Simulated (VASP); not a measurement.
Wanted: the native input for a VASP 6.6.1 run.

- Task: single point
- Functional: PBEsol
- Potentials or basis: VASP PAW PBE potentials, release 64 (Bi_d, Te)
- Cutoff: 520 eV
- k mesh: 9 × 9 × 1
- Occupations: gaussian, width 0.05 eV
- Spin: no spin polarisation
- Dipole correction: yes
- Further INCAR settings: ALGO = Normal; EDIFF = 1e-06; NBANDS = 55

The structure of Bi4Te5 lies in POSCAR:

```
Bi4Te5
1.0
    4.3808388107      0.0000000000      0.0000000000
   -2.1904194054      3.7939177000      0.0000000000
    0.0000000000      0.0000000000     31.1830352056
Bi Te
4 5
Direct
    0.3333333333      0.6666666667      0.2405153940
    0.3333333333      0.6666666667      0.4353415079
    0.0000000000      0.0000000000      0.5646584921
    0.0000000000      0.0000000000      0.7594846060
    0.6666666667      0.3333333333      0.2957836717
    0.0000000000      0.0000000000      0.3800732302
    0.6666666667      0.3333333333      0.5000000000
    0.3333333333      0.6666666667      0.6199267698
    0.6666666667      0.3333333333      0.7042163283
```

One way to write it, as run:

INCAR

```
ALGO     = Normal         # electronic algorithm
DIPOL    = 0.5 0.5 0.500
EDIFF    = 1E-6           # SCF threshold, eV
ENCUT    = 520            # plane-wave cutoff, eV
GGA      = PS             # functional
IDIPOL   = 3            
ISIF     = 2              # what is computed and relaxed
ISMEAR   = 0              # smearing method
LASPH    = True           # aspherical terms in the spheres
LCHARG   = False          # write CHGCAR
LDIPOL   = True         
LREAL    = False          # projectors in reciprocal space
LWAVE    = False          # write WAVECAR
NBANDS   = 55             # bands
NELM     = 80             # most SCF steps
PREC     = Accurate       # precision mode
SIGMA    = 0.05           # smearing width, eV
```

KPOINTS

```
k-points
0
Gamma
  9 9 1
```

Potentials or basis: VASP PAW PBE potentials, release 64 (Bi_d, Te).

Run with:

```console
$ cat potpaw_PBE.64/Bi_d/POTCAR potpaw_PBE.64/Te/POTCAR > POTCAR
$ mpirun -np 1 vasp_std > vasp.out
```

Results of the run:

The largest force is 0.608 eV/Å. The band gap on the k mesh is zero (bands 45 and 46 overlap by 0.40 eV).

Caveat: the PAW data sets were made with another functional, which shifts forces and pressure a little; spin-orbit coupling is left out, which moves the levels of the heavy elements.

It took 16 min on 1 thread of Intel Xeon 6975P-C, on a shared host, peak memory 0.78 GiB.
